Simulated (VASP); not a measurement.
A run of VASP 6.6.1 is set up as follows.

INCAR

```
  PREC = Accurate
  ENCUT = 600
  EDIFF = 1E-8
  ISMEAR = -1
  SIGMA = 0.05
  LREAL = False
  LASPH = True
  NELM = 100
  ALGO = Fast
  ISIF = 3
  LWAVE = False
  LCHARG = False
  GGA = PS
  NBANDS = 20
  IBRION = 6
  NFREE = 2
  POTIM = 0.015
  NSW = 1
```

KPOINTS

```
Automatic mesh
0
Gamma
  7 7 4
```

The input POSCAR:

```
In
1.0
    3.3354847820      0.0000000000      0.0000000000
   -1.6677423910      2.8886145552      0.0000000000
    0.0000000000      0.0000000000      5.5091429200
In
2
Direct
    0.6666666667      0.3333333333      0.7500000000
    0.3333333333      0.6666666667      0.2500000000
```

Potentials or basis: VASP PAW PBE potentials, release 64 (In_d).

Run with:

```console
$ cat potpaw_PBE.64/In_d/POTCAR > POTCAR
$ mpirun -np 1 vasp_std > vasp.out
```

(1) What does it give for the Voigt bulk modulus?

(2) What does it give for the highest phonon frequency at Γ?

Results:

(1) 35 GPa.

(2) 110 cm⁻¹.

Pressure term: the pressures along x, y and z are −1.3, −1.3 and −2.4 GPa, from OUTCAR's first "in kB" line. VASP's IBRION = 6 tables leave the pressure out of the nine constants of the upper-left block (C11, C12, …, C33). This is a convention, and it matters only for a stressed cell: the moduli and the test of stability need the slopes of stress against strain, which include it. So each of those nine had the mean of the pressures along its two axes added, and the others, such as C44, are unchanged. For a stress that isn't hydrostatic this is approximate, and the constants may still be off by about 1.1 GPa. That makes C11 77 GPa in place of 78, and the Voigt bulk modulus 35 GPa in place of 36.

Caveat: the cell is under stress, which shifts elastic constants; the elastic tensor has a negative eigenvalue, so either the cell is unstable as it stands or the mesh is too thin; the PAW data sets were made with another functional, which shifts forces and pressure a little.

Cost: the PBEsol elastic-constant run behind this (2 atoms in its input) took 38 min of wall time on one MPI rank of Intel Xeon 8259CL. The host was shared with other jobs, which can slow a run.
